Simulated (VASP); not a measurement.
# H10SO4 in VASP: a series of runs, part 2 of 2

VASP 6.6.1. Earlier steps stand in the parts before.

**3. Single point, PBE+D3(BJ)**

File INCAR:

```
SYSTEM = H10SO4
PREC     = Accurate       ! precision mode
ENCUT    = 520            ! plane-wave cutoff, eV
EDIFF    = 1E-6           ! SCF threshold, eV
ISMEAR   = -1             ! smearing method
SIGMA    = 0.05           ! smearing width, eV
LREAL    = Auto         
LASPH    = .TRUE.         ! aspherical terms in the spheres
NELM     = 60             ! most SCF steps
ALGO     = Normal         ! electronic algorithm
ISIF     = 2              ! what is computed and relaxed
LWAVE    = .FALSE.        ! write WAVECAR
LCHARG   = .FALSE.        ! write CHGCAR
GGA      = PE             ! functional
IVDW     = 12             ! dispersion correction
NBANDS   = 33             ! bands
```

File KPOINTS:

```
Automatic mesh
0
G
  1 1 1
  0 0 0
```

File POSCAR:

```
H10SO4
1.0
    5.2414830000      0.0000000000      0.0000000000
    0.0000000000      5.2414830000      0.0000000000
    0.0000000000      0.0000000000      5.2414830000
O H S
4 10 1
Direct
    0.1744926007      0.2300112392      0.1477062885
    1.0124806281      0.6995920811      0.4216936314
    0.8210653359     -0.0017552284      0.8437879127
    0.5269501017      0.8157614935      0.2099787407
    0.3110951614      0.2822865208      0.0276257693
    0.2610902296      0.1083471987      0.2425458596
    0.8429866128      0.6776135685      0.3458181587
    1.0284684697      0.5510463356      0.5247179090
    0.8870962665     -0.0809694508      0.6963868813
    0.9545771683      0.0654776520      0.9439313263
    0.6247468512      0.8884699235      0.0607652453
    0.4015085044      0.6889653176      0.1434517674
    0.4605375998      0.7307664644      0.6377393574
    0.4428899226      0.4153023104      0.4947836328
    0.5165904382      0.5070320747      0.7273132432
```

Potentials or basis: VASP PAW PBE potentials, release 64 (O, H, S).

On the command line:

```console
> cat potpaw_PBE.64/O/POTCAR potpaw_PBE.64/H/POTCAR potpaw_PBE.64/S/POTCAR > POTCAR
> mpirun -np 1 vasp_gam > vasp.out
```

It took 22 s on 1 thread of Intel Xeon 8259CL, shared host; peak memory 0.24 GiB.

Results (log left out):

```
Free energy                : -69.5123 eV
Pressure                   : 4.6 GPa
Largest force              : 3.220 eV/Å
Dispersion energy per atom : -0.049 eV
```

Forces on the atoms (eV/Å):
```
O   -0.534  1.962 -1.605
O   -0.297  1.115 -0.330
O   -2.670  0.303  0.472
O   -0.402 -0.319 -0.354
H   -0.566  0.304 -0.129
H    1.194 -2.488  1.659
H   -0.150  0.315 -0.194
H    0.305 -1.010  0.671
H    0.876 -1.096 -1.661
H    1.737  0.991  1.150
H   -0.125 -0.435 -0.004
H    0.514  0.817  0.295
H   -0.374  1.443 -0.267
H    0.113 -0.152  0.558
S    0.379 -1.750 -0.261
```

Stress tensor (GPa, compression positive):
```
 3.14 -1.62  0.96
-1.62  6.92 -1.54
 0.96 -1.54  3.88
```

Levels at points of the mesh, in eV from the Fermi level:
| k point | band 18 | band 19 | band 20 | band 21 | band 22 | band 23 |
| --- | --- | --- | --- | --- | --- | --- |
| (0.00, 0.00, 0.00) | -2.20 | -1.94 | -1.20 | 3.10 | 4.49 | 5.71 |

Caveat: the k points lie up to 1.20 Å⁻¹ apart; the atoms stand as in a frame of molecular dynamics.

**4. Single point, PBE+D3(BJ)**

File INCAR:

```
  PREC = Accurate
  ENCUT = 520
  EDIFF = 1E-6
  ISMEAR = -1
  SIGMA = 0.05
  LREAL = Auto
  LASPH = T
  NELM = 100
  ALGO = Normal
  ISIF = 2
  LWAVE = F
  LCHARG = F
  GGA = PE
  IVDW = 12
  NBANDS = 33
```

File KPOINTS:

```
Automatic mesh
0
Gamma
  1 1 1
```

File POSCAR:

```
H10SO4
1.0
    5.2414830000      0.0000000000      0.0000000000
    0.0000000000      5.2414830000      0.0000000000
    0.0000000000      0.0000000000      5.2414830000
O H S
4 10 1
Direct
    0.1828490143      0.2370703101      0.1639993872
    0.9894527942      0.7062314234      0.4257955239
    0.8351643991      0.0039683425      0.8327604993
    0.5404577292      0.8749432174      0.1859206641
    0.3302309671      0.2977592410      0.0585521311
    0.2567021585      0.0739103799      0.2311559534
    0.8369005489      0.7177167225      0.3133273541
    1.0464214040      0.5293158444      0.4070412897
    0.9248336778     -0.1073932702      0.7142825799
    0.9842061874      0.1066492060      0.9169160713
    0.6528305062      0.9293552989      0.0494707319
    0.4807227268      0.7184607868      0.1185160765
    0.3569028079      0.6440734426      0.6100181952
    0.3967770190      0.2527910517      0.6470306209
    0.5085202032      0.4729768274      0.7362801711
```

On the command line:

```console
> cat potpaw_PBE.64/O/POTCAR potpaw_PBE.64/H/POTCAR potpaw_PBE.64/S/POTCAR > POTCAR
> mpirun -np 1 vasp_gam > vasp.out
```

It took 21 s on 1 thread of Intel Xeon 8259CL, shared host; peak memory 0.24 GiB.

The run converged. Its results:

```yaml
Free_energy: -69.6616 eV
Pressure: 1.7 GPa
Largest_force: 2.534 eV/Å
Dispersion_energy_per_atom: -0.049 eV
```

Forces on the atoms (eV/Å):
```
O    0.561 -0.419  0.086
O    0.078 -0.211 -0.236
O    1.743  1.673  0.766
O   -0.484  0.201  1.901
H   -0.688  0.255  0.240
H   -0.197  0.399 -0.268
H    0.194  0.394  0.573
H   -0.048 -0.015 -0.179
H   -0.177 -0.663 -0.742
H   -1.552 -0.783 -0.210
H    1.120  0.689 -1.211
H   -0.896 -1.474 -0.448
H    0.162 -0.487  0.256
H    0.167  0.925  0.038
S    0.017 -0.485 -0.566
```

Stress tensor (GPa, compression positive):
```
 1.02  0.16 -2.72
 0.16  1.26 -0.64
-2.72 -0.64  2.84
```

Levels at points of the mesh, in eV from the Fermi level:
```csv
k point,band 16,band 17,band 18,band 19,band 20,band 21,band 22,band 23,band 24,band 25
"(0.00, 0.00, 0.00)",-2.69,-2.51,-2.39,-1.97,-1.26,2.94,4.44,5.56,6.28,7.63
```

Caveat: the k points lie up to 1.20 Å⁻¹ apart; the atoms stand as in a frame of molecular dynamics.

**5. Single point, PBE+D3(BJ)**

File INCAR:

```
SYSTEM = H10SO4
PREC = Accurate
ENCUT = 520
EDIFF = 1E-6
ISMEAR = -1
SIGMA = 0.05
LREAL = Auto
LASPH = .True.
NELM = 60
ALGO = Normal
ISIF = 2
LWAVE = .False.
LCHARG = .False.
GGA = PE
IVDW = 12
NBANDS = 33
```

File KPOINTS:

```
Automatic mesh
0
Gamma
  1 1 1
  0 0 0
```

File POSCAR:

```
H10SO4
1.0
    5.2414830000      0.0000000000      0.0000000000
    0.0000000000      5.2414830000      0.0000000000
    0.0000000000      0.0000000000      5.2414830000
O H S
4 10 1
Direct
    0.1488319241      0.2448543666      0.1998289415
    1.0191199704      0.7313197429      0.4411919298
    0.8419372914      0.0342651116      0.8182417075
    0.5503404285      0.8873061307      0.2030150627
    0.2814852209      0.3249462032      0.1046268775
    0.2309079320      0.0738722228      0.2244402968
    0.8590507686      0.7711939541      0.3522476368
    1.0452385327      0.5437201647      0.4554436216
    0.9084261076     -0.0872272218      0.6836423966
    0.9646506533      0.1172378123      0.9184232783
    0.6667769408      0.9068235078      0.0617764095
    0.4432714940      0.7387413066      0.1677006298
    0.3747221922      0.6513423777      0.6256244654
    0.3450550159      0.2760287499      0.5906534467
    0.5069939176      0.4304506950      0.7056972235
```

On the command line:

```console
> cat potpaw_PBE.64/O/POTCAR potpaw_PBE.64/H/POTCAR potpaw_PBE.64/S/POTCAR > POTCAR
> mpirun -np 1 vasp_gam > vasp.out
```

Run time: 27 s. Hardware: 1 thread of Intel Xeon 8259CL, shared host; peak memory 0.24 GiB.

It converged, with:

* Free energy: -69.6010 eV
* Pressure: 2.2 GPa
* Largest force: 3.257 eV/Å
* Dispersion energy per atom: -0.049 eV

Forces on the atoms (eV/Å):
```
O   -0.473 -1.535  0.765
O    0.581 -0.313  0.353
O   -2.137 -1.787 -1.687
O   -0.965 -0.681  1.408
H    1.009  0.930 -1.049
H   -0.280  0.668  0.175
H   -0.412 -0.454 -0.108
H   -0.638  0.737 -0.448
H    0.357  0.604  0.864
H    1.879  0.952  1.113
H    0.613  0.451 -1.632
H    0.331  0.103 -0.043
H    0.635 -1.213  0.413
H   -0.467 -0.403 -0.394
S   -0.034  1.940  0.270
```

Stress tensor (GPa, compression positive):
```
 3.61  2.80  0.41
 2.80 -0.56  0.31
 0.41  0.31  3.48
```

Levels at points of the mesh, in eV from the Fermi level:
```tsv
k point	band 18	band 19	band 20	band 21	band 22	band 23
(0.00, 0.00, 0.00)	-2.73	-2.15	-1.20	2.86	4.90	5.20
```

Caveat: the k points lie up to 1.20 Å⁻¹ apart; the atoms stand as in a frame of molecular dynamics.

**6. Molecular dynamics, PBE+D3(BJ)**

File INCAR:

```
SYSTEM = H10SO4
ALGO = Normal
EDIFF = 1E-5
ENCUT = 520
GGA = PE
IBRION = 0
ISIF = 2
ISMEAR = -1
ISYM = 0
IVDW = 12
LASPH = .TRUE.
LCHARG = .FALSE.
LREAL = Auto
LWAVE = .FALSE.
MDALGO = 2
NELM = 60
NELMIN = 4
NSW = 40
POTIM = 0.5
PREC = Accurate
RANDOM_SEED = 518544 0 0
SIGMA = 0.05
SMASS = 0
TEBEG = 300.0
TEEND = 300.0
```

File KPOINTS:

```
k-points
0
G
  1 1 1
  0 0 0
```

File POSCAR:

```
H10SO4
1.0
    5.2414830000      0.0000000000      0.0000000000
    0.0000000000      5.2414830000      0.0000000000
    0.0000000000      0.0000000000      5.2414830000
O H S
4 10 1
Direct
    0.1919094800      0.2328250800      0.1437456200
    1.0055235400      0.7602430700      0.4612505500
    0.7830220500      0.0144489500      0.8331053100
    0.5277938600      0.8477123800      0.2064415800
    0.3383288000      0.2841154900      0.0290731100
    0.2278767800      0.0557829900      0.2060831100
    0.8568934300      0.8027224900      0.3606385200
    0.9776891600      0.5758601800      0.4948452600
    0.8660404600     -0.1205076100      0.7058820500
    0.9179883600      0.1210994200      0.9211684200
    0.6043274300      0.9238610200      0.0470091300
    0.5161409100      0.6651654000      0.1661483800
    0.3888430400      0.6625696100      0.6835228400
    0.4008138000      0.3195349300      0.5456064500
    0.5337121500      0.4524994000      0.7153248700
```

Potentials or basis: VASP PAW PBE potentials, release 64 (O, H, S).

On the command line:

```console
> cat potpaw_PBE.64/O/POTCAR potpaw_PBE.64/H/POTCAR potpaw_PBE.64/S/POTCAR > POTCAR
> mpirun -np 1 vasp_gam > vasp.out
```

Run time: 6.6 min. Hardware: 1 thread of Intel Xeon 8259CL, shared host; peak memory 0.26 GiB.

Results (log left out):

* Dispersion energy per atom: -0.049 eV

Caveat: the k points lie up to 1.20 Å⁻¹ apart.

**7. Summary**

```tsv
task	cell	pressure (GPa)	largest force (eV/Å)
single point	as given, atomic positions A	1.6	0.25
single point	as given, atomic positions B	4.6	3.22
single point	as given, atomic positions C	1.7	2.53
single point	as given, atomic positions D	2.2	3.26
molecular dynamics	as given, atomic positions E	-	-
```

Alike in all rows: level PBE+D3(BJ); potentials or basis VASP PAW PBE potentials, release 64 (O, H, S); no spin polarisation; k mesh 1 × 1 × 1; cutoff (eV) 520; smearing fermi-dirac 0.05 eV.

Caveats: all runs use coarse meshes; the atoms stand as in a frame of molecular dynamics (at least some runs).

Total energies depend on the potentials used, so only differences within one code and one set of settings carry meaning.
